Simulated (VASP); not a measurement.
# CdF2 (Fm-3m) in VASP: notebook, part 2 of 2

VASP 6.6.1. The steps go on from the part before.

## (3) Single point, PBEsol (Hg replaced by Cd, lengths x 1.029, strained)

INCAR reads:

```
PREC = Accurate
ENCUT = 600
EDIFF = 1E-6
ISMEAR = 0
SIGMA = 0.02
LREAL = False
LASPH = True
NELM = 120
ALGO = Normal
ISIF = 2
LWAVE = False
LCHARG = False
GGA = PS
NBANDS = 20
GGA_COMPAT = False
```

KPOINTS reads:

```
regular mesh
0
Gamma
  8 8 8
```

POSCAR reads:

```
CdF2
1.0
    0.0000000000      2.9583305434      2.9583305434
    2.9583305434      0.0000000000      2.9583305434
    2.9583305434      2.9583305434      0.0000000000
Cd F
1 2
Direct
    0.0000000000      0.0000000000      0.0000000000
    0.2500000000      0.2500000000      0.2500000000
    0.7500000000      0.7500000000      0.7500000000
```

Potentials or basis: VASP PAW PBE potentials, release 64 (Cd, F).

Started as:

```sh
cat potpaw_PBE.64/Cd/POTCAR potpaw_PBE.64/F/POTCAR > POTCAR
mpirun -np 1 vasp_std > vasp.out
```

OUTCAR:

```text
PREC = Accurate
   ENCUT = 600
   EDIFF = 1E-6
   ISMEAR = 0
   LREAL = False
   LASPH = True
   NELM = 120
   ISIF = 2
   GGA = PS

 ion  position               nearest neighbor table
   1  0.000  0.000  0.000-   3 2.56   3 2.56   2 2.56   3 2.56   2 2.56   2 2.56   3 2.56   2 2.56

   2  0.250  0.250  0.250-   1 2.56   1 2.56   1 2.56   1 2.56
   3  0.750  0.750  0.750-   1 2.56   1 2.56   1 2.56   1 2.56

  LATTYP: Found a face centered cubic cell.
 ALAT       =     5.9166610868

  Lattice vectors:

 A1 = (   0.0000000000,   2.9583305434,   2.9583305434)
 A2 = (   2.9583305434,   0.0000000000,   2.9583305434)
 A3 = (   2.9583305434,   2.9583305434,   0.0000000000)

Analysis of symmetry for initial positions (statically):
=====================================================================
 Subroutine PRICEL returns:
 Original cell was already a primitive cell.

 Routine SETGRP: Setting up the symmetry group for a
 face centered cubic supercell.

 Subroutine GETGRP returns: Found 48 space group operations
 (whereof 48 operations were pure point group operations)
 out of a pool of 48 trial point group operations.

The static configuration has the point symmetry O_h .

Analysis of symmetry for dynamics (positions and initial velocities):
=====================================================================
 Subroutine PRICEL returns:
 Original cell was already a primitive cell.

 Routine SETGRP: Setting up the symmetry group for a
 face centered cubic supercell.

 Subroutine GETGRP returns: Found 48 space group operations
 (whereof 48 operations were pure point group operations)
 out of a pool of 48 trial point group operations.

The dynamic configuration has the point symmetry O_h .

 Subroutine INISYM returns: Found 48 space group operations
 (whereof 48 operations are pure point group operations),
[... 107 lines left out ...]
   TEBEG  =    0.0;   TEEND  =   0.0 temperature during run
   PSTRESS=    0.0 pullay stress
   NELECT =      26.0000    total number of electrons
   NUPDOWN=      -1.0000    fix difference up-down
   EMIN   =  10.00;   EMAX   =-10.00  energy-range for DOS
   EFERMI =   0.00;   METHOD = LEGACY
   ISMEAR =     0;   SIGMA  =   0.02  broadening in eV -4-tet -1-fermi 0-gaus
   EFERMI_NEDOS =   21; number of points for ismear=-14 and -15
   IALGO  =     38    algorithm
   IMIX   =      4    mixing-type and parameters
     AMIX     =   0.40;   BMIX     =  1.00
     AMIX_MAG =   1.60;   BMIX_MAG =  1.00
  volume/ion in A,a.u.               =      17.26       116.48
  Fermi-wavevector in a.u.,A,eV,Ry     =   1.301196  2.458903 23.036160  1.693110
  Thomas-Fermi vector in A             =   2.432345
   LORBIT       =      0    0 simple, 1 ext, 2 COOP (PROOUT), +10 PAW based schemes
   GGA     = PS    functional components
   LHFCALC =     F    Hartree Fock is set to
   AEXX    =    0.0000 exact exchange contribution
   IVDW    =     0    specifies the selected vdW correction
   LEPSILON=     F    determine dielectric tensor
   LRPA    =     F    only Hartree local field effects (RPA)
 non-spin polarized calculation
 Gauss-broadening in eV      SIGMA  =   0.02
  energy-cutoff  :      600.00
  volume of cell :       51.78
 maximum number of plane-waves:      1759
 NGX is ok and might be reduce to    36
   NGX = 17   NGY = 17   NGZ = 17

 number of electron      26.0000006 magnetization

 Free energy of the ion-electron system (eV)
  ---------------------------------------------------
  ext. energy  EPLUGINS =         0.00000000
  ---------------------------------------------------
  free energy    TOTEN  =       -10.83263233 eV

  energy without entropy =      -10.83263233  energy(sigma->0) =      -10.83263233

 E-fermi :  -3.0150     XC(G=0):  -9.2169

 val. band max:       -3.1139934811   @ k =  -0.2500   0.5000   0.2500
 cond. band min:      -1.1178889581   @ k =   0.0000   0.0000   0.0000
 fundamental gap:      1.9961045230
 Fermi energy:        -3.0150411173

 k-point     1 :       0.0000    0.0000    0.0000
  band No.  band energies     occupation
      1     -22.6600      2.00000
      2     -22.1235      2.00000
      3      -8.4893      2.00000
      4      -8.4893      2.00000
      5      -8.4893      2.00000
      6      -8.1037      2.00000
[... 541 lines left out ...]
     19      13.4105      0.00000
     20      16.3025      0.00000

 [... further k-points ...]
[... 5 lines left out ...]
  --------------------------------------------------------------------------------------
  -------------------------------------------------------------------------------------
  Total       -4.9839578     -4.9839578     -4.9839578      0.0000000      0.0000000      0.0000000
  in kB     -154.2108228   -154.2108228   -154.2108228      0.0000000      0.0000000      0.0000000
  external PRESSURE =    -154.2108228 kB  Pullay stress =       0.0000000 kB

 VOLUME and BASIS-vectors are now :
 -----------------------------------------------------------------------------
  energy-cutoff  :      600.00
  volume of cell :       51.78
      direct lattice vectors                 reciprocal lattice vectors
     0.000000000  2.958330543  2.958330543    -0.169014244  0.169014244  0.169014244
     2.958330543  0.000000000  2.958330543     0.169014244 -0.169014244  0.169014244
     2.958330543  2.958330543  0.000000000     0.169014244  0.169014244 -0.169014244

 POSITION                                       TOTAL-FORCE (eV/Angst)
 -----------------------------------------------------------------------------------
      0.00000      0.00000      0.00000        -0.000000     -0.000000     -0.000000
      1.47917      1.47917      1.47917         0.000000      0.000000      0.000000
      4.43750      4.43750      4.43750        -0.000000     -0.000000     -0.000000
 -----------------------------------------------------------------------------------
    total drift:                                0.000000      0.000000      0.000000

  FREE ENERGIE OF THE ION-ELECTRON SYSTEM (eV)
  ---------------------------------------------------
  free  energy   TOTEN  =       -10.8326323300 eV

  energy  without entropy=      -10.8326323300  energy(sigma->0) =      -10.83263233
```

OSZICAR:

```text
N       E                     dE             d eps       ncg     rms          rms(c)
DAV:   1     0.211365347483E+03    0.21137E+03   -0.15991E+04  1176   0.142E+03
DAV:   2    -0.164913225096E+01   -0.21301E+03   -0.20323E+03  1272   0.343E+02
DAV:   3    -0.127659763975E+02   -0.11117E+02   -0.11083E+02  1324   0.842E+01
DAV:   4    -0.128220986624E+02   -0.56122E-01   -0.56118E-01  1244   0.635E+00
DAV:   5    -0.128223236588E+02   -0.22500E-03   -0.22500E-03  1336   0.365E-01    0.778E+00
DAV:   6    -0.108611572722E+02    0.19612E+01   -0.46733E+00  1484   0.457E+01    0.521E+00
DAV:   7    -0.108832046453E+02   -0.22047E-01   -0.11132E+00  1204   0.879E+00    0.301E+00
DAV:   8    -0.108546224566E+02    0.28582E-01   -0.35688E-01  1188   0.473E+00    0.112E+00
DAV:   9    -0.108321854915E+02    0.22437E-01   -0.74085E-02  1296   0.213E+00    0.211E-01
DAV:  10    -0.108324126802E+02   -0.22719E-03   -0.58644E-03  1212   0.831E-01    0.165E-01
DAV:  11    -0.108328434039E+02   -0.43072E-03   -0.17276E-03  1244   0.331E-01    0.142E-01
DAV:  12    -0.108326289615E+02    0.21444E-03   -0.91764E-04  1204   0.221E-01    0.272E-02
DAV:  13    -0.108326318823E+02   -0.29208E-05   -0.59196E-05  1256   0.570E-02    0.938E-03
DAV:  14    -0.108326323300E+02   -0.44766E-06   -0.25612E-06  1136   0.117E-02
   1 F= -.10832632E+02 E0= -.10832632E+02  d E =-.309226E-14
```

Run time: 65 s. Hardware: 1 thread of Intel Xeon 8259CL, shared host; peak memory 0.22 GiB.

What came out:

```
Free energy            : -10.8326 eV
Pressure               : -15.4 GPa
Band gap on the k mesh : 2.00 eV (least direct gap 2.48 eV)
```

Caveat: the cell differs from its parent crystal (Hg replaced by Cd, lengths x 1.029, strained); the cell stands under tension; the PAW data sets were made with another functional, which shifts forces and pressure a little. A k mesh can miss the band edges.
